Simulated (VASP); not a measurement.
# GaSb (Imm2) in VASP: single point with PBE

Aim: the single point of GaSb with PBE.

All numbers are computed with VASP 6.6.1; they aren't measurements. Logs are shortened: lines on timing, memory, paths and dates and some standing lists are left out, and cuts for length are marked.

## 1. The cell of the first run

It takes space group Imm2 (No. 44, orthorhombic). The conventional cell has a = 4.394 Å, b = 4.394 Å, c = 6.214 Å, α = 90.00°, β = 90.00°, γ = 90.00°. Within 3.5 Å of Ga (site symmetry mm2) lie 4 Sb at 2.63 to 2.75 Å. Within 3.5 Å of Sb (site symmetry mm2) lie 4 Ga at 2.63 to 2.75 Å.

## 2. Single point, PBE (all Sb atoms moved -0.100 Å, as atom 2 along Cartesian [1 0 0])

File INCAR:

```
ALGO = Normal
EDIFF = 1E-6
ENCUT = 500
GGA = PE
GGA_COMPAT = F
ISIF = 2
ISMEAR = 0
LASPH = T
LCHARG = F
LREAL = F
LWAVE = F
NBANDS = 16
NELM = 120
PREC = Accurate
SIGMA = 0.15
```

File KPOINTS:

```
k-points
0
Gamma
  16 16 16
```

File POSCAR:

```
GaSb
1.0
    0.0000000000      3.1069206316      3.1069206316
    3.1069206316      0.0000000000      3.1069206316
    3.1069206316      3.1069206316      0.0000000000
Ga Sb
1 1
Direct
    0.0000000000      0.0000000000      0.0000000000
    0.7660931050      0.7339068950      0.7339068950
```

Potentials or basis: VASP PAW PBE potentials, release 64 (Ga_d, Sb).

On the command line:

```sh
cat potpaw_PBE.64/Ga_d/POTCAR potpaw_PBE.64/Sb/POTCAR > POTCAR
mpirun -np 1 vasp_std > vasp.out
```

OUTCAR:

```text
EDIFF = 1E-6
   ENCUT = 500
   GGA = PE
   ISIF = 2
   ISMEAR = 0
   LASPH = T
   LREAL = F
   NELM = 120
   PREC = Accurate

 ion  position               nearest neighbor table
   1  0.000  0.000  0.000-   2 2.63   2 2.63   2 2.75   2 2.75
   2  0.766  0.734  0.734-   1 2.63   1 2.63   1 2.75   1 2.75

  LATTYP: Found a face centered cubic cell.
 ALAT       =     6.2138412632

  Lattice vectors:

 A1 = (   0.0000000000,   3.1069206316,   3.1069206316)
 A2 = (   3.1069206316,   0.0000000000,   3.1069206316)
 A3 = (   3.1069206316,   3.1069206316,   0.0000000000)

Analysis of symmetry for initial positions (statically):
=====================================================================
 Subroutine PRICEL returns:
 Original cell was already a primitive cell.

 Routine SETGRP: Setting up the symmetry group for a
 face centered cubic supercell.

 Subroutine GETGRP returns: Found  4 space group operations
 (whereof  4 operations were pure point group operations)
 out of a pool of 48 trial point group operations.

The static configuration has the point symmetry C_2v.

Analysis of symmetry for dynamics (positions and initial velocities):
=====================================================================
 Subroutine PRICEL returns:
 Original cell was already a primitive cell.

 Routine SETGRP: Setting up the symmetry group for a
 face centered cubic supercell.

 Subroutine GETGRP returns: Found  4 space group operations
 (whereof  4 operations were pure point group operations)
 out of a pool of 48 trial point group operations.

The dynamic configuration has the point symmetry C_2v.

 Subroutine INISYM returns: Found  4 space group operations
 (whereof  4 operations are pure point group operations),
 and found     1 'primitive' translations

----------------------------------------------------------------------------------------

                                     Primitive cell

  volume of cell :      59.9819

  direct lattice vectors                    reciprocal lattice vectors
     0.000000000  3.106920632  3.106920632    -0.160931050  0.160931050  0.160931050
     3.106920632  0.000000000  3.106920632     0.160931050 -0.160931050  0.160931050
     3.106920632  3.106920632  0.000000000     0.160931050  0.160931050 -0.160931050

  length of vectors
     4.393849294  4.393849294  4.393849294     0.278740755  0.278740755  0.278740755

  position of ions in fractional coordinates (direct lattice)
     0.000000000  0.000000000  0.000000000
     0.766093105  0.733906895  0.733906895

  ion indices of the primitive-cell ions
   primitive index   ion index
                 1           1
                 2           2

----------------------------------------------------------------------------------------

 KPOINTS: k-points

Automatic generation of k-mesh.
 Grid dimensions read from file:
 generate k-points for:   16   16   16

 Generating k-lattice:

  Cartesian coordinates                     Fractional coordinates (reciprocal lattice)
    -0.010058191  0.010058191  0.010058191     0.062500000  0.000000000  0.000000000
     0.010058191 -0.010058191  0.010058191     0.000000000  0.062500000  0.000000000
     0.010058191  0.010058191 -0.010058191     0.000000000  0.000000000  0.062500000

  Length of vectors
     0.017421297  0.017421297  0.017421297

  Shift w.r.t. Gamma in fractional coordinates (k-lattice)
     0.000000000  0.000000000  0.000000000

 Subroutine IBZKPT returns following result:
 ===========================================

 Found    621 irreducible k-points:

 Following reciprocal coordinates:
            Coordinates               Weight
  0.000000  0.000000  0.000000      1.000000
  0.062500  0.000000  0.000000      4.000000
  0.000000  0.062500  0.000000      4.000000
  0.125000  0.000000  0.000000      4.000000
  0.000000  0.125000  0.000000      4.000000
  0.187500  0.000000  0.000000      4.000000
[... 16 lines left out ...]
  0.062500 -0.062500 -0.062500      4.000000
  0.187500  0.062500  0.000000      8.000000
 [... further k-points ...]
   k-points           NKPTS =    621   k-points in BZ     NKDIM =    621   number of bands    NBANDS=     16
   number of dos      NEDOS =    301   number of ions     NIONS =      2
   total plane-waves  NPLWV =  32768
   dimension x,y,z NGX =    32 NGY =   32 NGZ =   32
   dimension x,y,z NGXF=    64 NGYF=   64 NGZF=   64
   ions per type =               1   1
   NGX,Y,Z   is equivalent  to a cutoff of  12.11, 12.11, 12.11 a.u.
   NGXF,Y,Z  is equivalent  to a cutoff of  24.22, 24.22, 24.22 a.u.
 SYSTEM =  unknown system
   PREC   = accura    normal or accurate (medium, high low for compatibility)
   ISTART =      0    job   : 0-new  1-cont  2-samecut
   ICHARG =      2    charge: 1-file 2-atom 10-const
   ISPIN  =      1    spin polarized calculation?
   LNONCOLLINEAR =      F non collinear calculations
   LSORBIT =      F    spin-orbit coupling
   LASPH  =      T    aspherical Exc in radial PAW
   ENCUT  =  500.0 eV  36.75 Ry    6.06 a.u.   8.01  8.01  8.01*2*pi/ulx,y,z
   NELM   =    120;   NELMIN=  2; NELMDL= -5     # of ELM steps
   EDIFF  = 0.1E-05   stopping-criterion for ELM
   LREAL  =      F    real-space projection
   EDIFFG = 0.1E-04   stopping-criterion for IOM
   NSW    =      0    number of steps for IOM
   IBRION =     -1    ionic relax: 0-MD 1-quasi-New 2-CG
   NFREE  =      0    steps in history (QN), initial steepest desc. (CG)
   ISIF   =      2    stress and relaxation
   ISYM   =      2    0-nonsym 1-usesym 2-fastsym
   POTIM  = 0.5000    time-step for ionic-motion
   TEBEG  =    0.0;   TEEND  =   0.0 temperature during run
   PSTRESS=    0.0 pullay stress
   NELECT =      18.0000    total number of electrons
   NUPDOWN=      -1.0000    fix difference up-down
   EMIN   =  10.00;   EMAX   =-10.00  energy-range for DOS
   EFERMI =   0.00;   METHOD = LEGACY
   ISMEAR =     0;   SIGMA  =   0.15  broadening in eV -4-tet -1-fermi 0-gaus
   EFERMI_NEDOS =   21; number of points for ismear=-14 and -15
   IALGO  =     38    algorithm
   IMIX   =      4    mixing-type and parameters
     AMIX     =   0.40;   BMIX     =  1.00
     AMIX_MAG =   1.60;   BMIX_MAG =  1.00
  volume/ion in A,a.u.               =      29.99       202.39
  Fermi-wavevector in a.u.,A,eV,Ry     =   1.096038  2.071211 16.344661  1.201299
  Thomas-Fermi vector in A             =   2.232372
   LORBIT       =      0    0 simple, 1 ext, 2 COOP (PROOUT), +10 PAW based schemes
   GGA     = PE    functional components
   LHFCALC =     F    Hartree Fock is set to
   AEXX    =    0.0000 exact exchange contribution
   IVDW    =     0    specifies the selected vdW correction
   LEPSILON=     F    determine dielectric tensor
   LRPA    =     F    only Hartree local field effects (RPA)
 non-spin polarized calculation
 Gauss-broadening in eV      SIGMA  =   0.15
  energy-cutoff  :      500.00
  volume of cell :       59.98
 maximum number of plane-waves:      1544
   NGX = 17   NGY = 17   NGZ = 17

 number of electron      18.0000015 magnetization

 Free energy of the ion-electron system (eV)
  ---------------------------------------------------
  ext. energy  EPLUGINS =         0.00000000
  ---------------------------------------------------
  free energy    TOTEN  =        -7.33756358 eV

  energy without entropy =       -7.33706905  energy(sigma->0) =       -7.33731631

 E-fermi :   4.6052     XC(G=0):  -8.8887

 val. band max:        4.5987935898   @ k =   0.0000   0.0625   0.0000
 cond. band min:       4.6093381294   @ k =   0.4375   0.0000   0.0000
 fundamental gap:      0.0105445396
 Fermi energy:         4.6052472989

 k-point     1 :       0.0000    0.0000    0.0000
  band No.  band energies     occupation
      1     -10.5643      2.00000
      2     -10.5609      2.00000
      3     -10.5521      2.00000
      4     -10.5152      2.00000
      5     -10.5148      2.00000
      6      -6.7645      2.00000
[... 8 lines left out ...]
     15      12.9042      0.00000
     16      12.9156      0.00000

 k-point     2 :       0.0625    0.0000    0.0000
  band No.  band energies     occupation
      1     -10.5639      2.00000
      2     -10.5612      2.00000
      3     -10.5523      2.00000
      4     -10.5152      2.00000
      5     -10.5149      2.00000
      6      -6.7274      2.00000
[... 8 lines left out ...]
     15      12.5961      0.00000
     16      12.6084      0.00000

 k-point     3 :       0.0000    0.0625    0.0000
  band No.  band energies     occupation
      1     -10.5652      2.00000
      2     -10.5603      2.00000
      3     -10.5517      2.00000
      4     -10.5153      2.00000
      5     -10.5149      2.00000
      6      -6.7258      2.00000
[... 8 lines left out ...]
     15      12.5453      0.00000
     16      12.5859      0.00000

 k-point     4 :       0.1250    0.0000    0.0000
  band No.  band energies     occupation
      1     -10.5628      2.00000
      2     -10.5627      2.00000
      3     -10.5525      2.00000
      4     -10.5153      2.00000
      5     -10.5150      2.00000
      6      -6.6175      2.00000
[... 8 lines left out ...]
     15      12.1978      0.00000
     16      12.2077      0.00000
[... 324 lines left out ...]
 k-point    22 :       0.0625    0.0000    0.1250
  band No.  band energies     occupation
      1     -10.5676      2.00000
      2     -10.5581      2.00000
      3     -10.5513      2.00000
      4     -10.5156      2.00000
      5     -10.5149      2.00000
      6      -6.6236      2.00000
[... 8 lines left out ...]
     15      11.6603      0.00000
     16      12.6958      0.00000

 k-point    23 :       0.0625   -0.0625   -0.0625
  band No.  band energies     occupation
      1     -10.5644      2.00000
      2     -10.5624      2.00000
      3     -10.5508      2.00000
      4     -10.5157      2.00000
      5     -10.5146      2.00000
      6      -6.6271      2.00000
[... 8 lines left out ...]
     15      11.6984      0.00000
     16      12.7464      0.00000

 k-point    24 :       0.1875    0.0625    0.0000
  band No.  band energies     occupation
      1     -10.5663      2.00000
      2     -10.5597      2.00000
      3     -10.5524      2.00000
      4     -10.5157      2.00000
      5     -10.5147      2.00000
      6      -6.4734      2.00000
[... 8 lines left out ...]
     15      11.6547      0.00000
     16      12.5219      0.00000

 [... further k-points ...]

------------------------ aborting loop because EDIFF is reached ----------------------------------------

  FORCE on cell =-STRESS in cart. coord.  units (eV):
  Direction    XX          YY          ZZ          XY          YZ          ZX
  --------------------------------------------------------------------------------------
  -------------------------------------------------------------------------------------
  Total        0.0450381      0.1214846      0.1214846      0.0000000     -0.6243850      0.0000000
  in kB        1.2030124      3.2449758      3.2449758      0.0000000    -16.6779471      0.0000000
  external PRESSURE =       2.5643213 kB  Pullay stress =       0.0000000 kB

 VOLUME and BASIS-vectors are now :
 -----------------------------------------------------------------------------
  energy-cutoff  :      500.00
  volume of cell :       59.98
      direct lattice vectors                 reciprocal lattice vectors
     0.000000000  3.106920632  3.106920632    -0.160931050  0.160931050  0.160931050
     3.106920632  0.000000000  3.106920632     0.160931050 -0.160931050  0.160931050
     3.106920632  3.106920632  0.000000000     0.160931050  0.160931050 -0.160931050

 POSITION                                       TOTAL-FORCE (eV/Angst)
 -----------------------------------------------------------------------------------
      0.00000      0.00000      0.00000        -0.718067      0.000000      0.000000
      4.56038      4.66038      4.66038         0.718067     -0.000000     -0.000000
 -----------------------------------------------------------------------------------
    total drift:                               -0.000161      0.000000      0.000000

  FREE ENERGIE OF THE ION-ELECTRON SYSTEM (eV)
  ---------------------------------------------------
  free  energy   TOTEN  =        -7.3375635803 eV

  energy  without entropy=       -7.3370690477  energy(sigma->0) =       -7.33731631
```

Run time: 8.9 min. Hardware: 1 thread of Oxide Virtual Turin-like, shared host; peak memory 0.63 GiB.

Results:

| Item | Value |
| --- | --- |
| Free energy | -7.3376 eV |
| Pressure | 0.3 GPa |
| Largest force | 0.718 eV/Å |
| Band gap on the k mesh | zero (bands 9 and 10 overlap by 0.03 eV) |

Forces on the atoms (eV/Å):
```
Ga  -0.718  0.000  0.000
Sb   0.718  0.000  0.000
```

Levels at points of the mesh, in eV from the Fermi level:
```tsv
k point	band 6	band 7	band 8	band 9	band 10	band 11	band 12	band 13
(0.00, 0.00, 0.00)	-11.37	-0.50	-0.50	-0.18	0.07	2.39	2.57	2.82
(0.50, 0.00, 0.00)	-9.94	-6.14	-1.49	-1.11	-0.02	3.23	3.75	6.22
(0.00, 0.50, 0.00)	-9.79	-6.55	-1.43	-1.09	0.24	3.34	3.86	6.35
(0.50, 0.50, 0.00)	-9.10	-6.82	-2.61	-2.60	0.74	1.12	8.19	8.19
(0.00, 0.50, 0.50)	-9.12	-6.77	-2.73	-2.52	0.64	1.24	8.02	8.35
```

Caveat: the cell differs from its parent crystal (all Sb atoms moved -0.100 Å, as atom 2 along Cartesian [1 0 0]); semilocal functionals underestimate gaps, and a narrow one can read as zero; spin-orbit coupling is left out, which moves the levels of the heavy elements.
